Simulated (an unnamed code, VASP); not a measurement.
**Two plane-wave programs on Zn2Au**

Contents of INCAR:

```
SYSTEM = Zn2Au
PREC = Accurate
ENCUT = 500
EDIFF = 1E-6
ISMEAR = -1
SIGMA = 0.1
LREAL = .False.
LASPH = .True.
NELM = 200
ALGO = Normal
ISIF = 2
LWAVE = .False.
LCHARG = .False.
ISPIN = 2
MAGMOM = 0 0 0
LORBIT = 11
LMAXMIX = 4
GGA = RE
NBANDS = 28
GGA_COMPAT = .False.
```

Contents of KPOINTS:

```
Automatic mesh
0
Gamma
  5 5 5
  0 0 0
```

POSCAR

```
Zn2Au
1.0
    0.0000000000      2.9792480000      2.9792480000
    2.9792480000      0.0000000000      2.9792480000
    2.9792480000      2.9792480000      0.0000000000
Au Zn
1 2
Direct
    0.0000000000      0.0000000000      0.0000000000
    0.2500000000      0.2500000000      0.2500000000
    0.7500000000      0.7500000000      0.7500000000
```

Input for the unnamed code:

```yaml
crystal:
  lattice:
    - [0.0, 2.979248, 2.979248]
    - [2.979248, 0.0, 2.979248]
    - [2.979248, 2.979248, 0.0]
  atoms:
    - { symbol: Au, position: [0.0, 0.0, 0.0] }
    - { symbol: Zn, position: [0.25, 0.25, 0.25] }
    - { symbol: Zn, position: [0.75, 0.75, 0.75] }
  symmetry: { tolerance: 0.0003 }
kpoints:
  mp_grid: { grid: [5, 5, 5], shift: [0, 0, 0] }
magnetization:
  spin_polarized: true
scf:
  occupations: { method: fermi_dirac }
hamiltonian:
  pseudopotentials: { kind: paw }
  xc: revpbe
basis:
  ecutwfc: 420
output:
  forces: true
  stress: true
  eigenvalues: true
  write_density: true
  write_potential: true
  elf: true
  volumetric_format: npy
```

Alike in both runs: task single point; functional revPBE; k mesh 5 × 5 × 5; collinear spin.

```csv
,VASP,unnamed code
version,VASP 6.6.1,unnamed code
potentials or method,"VASP PAW PBE potentials, release 64 (Au, Zn)",PAW plane waves
plane-wave cutoff (eV),500,420
occupations,"fermi-dirac, width 0.1 eV",fermi-dirac
valence electrons in the cell,35,43
```

VASP gave:

```
gap on the k mesh at the Fermi level (eV) : none
pressure (GPa)                            : 9.9
```

Q: What did the unnamed code give for the same quantities?

A: gap on the k mesh at the Fermi level (eV): none; pressure (GPa): 9.7.

VASP's potentials were made for PBE, not for revPBE. A gap of «none» marks a metal or a gap that the smearing closes. VASP's potentials hold 35 valence electrons a cell and the unnamed code's 43, so a difference there can come from the potentials and not from the codes. The unnamed code's warnings: no starting moments.

The k mesh is coarse, so the values compare programs but aren't converged. Spin-orbit coupling is off throughout.

How long it took:

- unnamed code: 4.6 s of wall time on 1 thread of an Arm Neoverse N1, started by `dft run input.yaml --threads 1 --pin off --max-ram 2560MiB --backend cpu --events-out ev --progress --plain --runs-dir out`.

Each run was timed once on a shared host, so it is rough. A time includes anything else that the run computed. The unnamed code was a development build. These times show the scale of the cost.
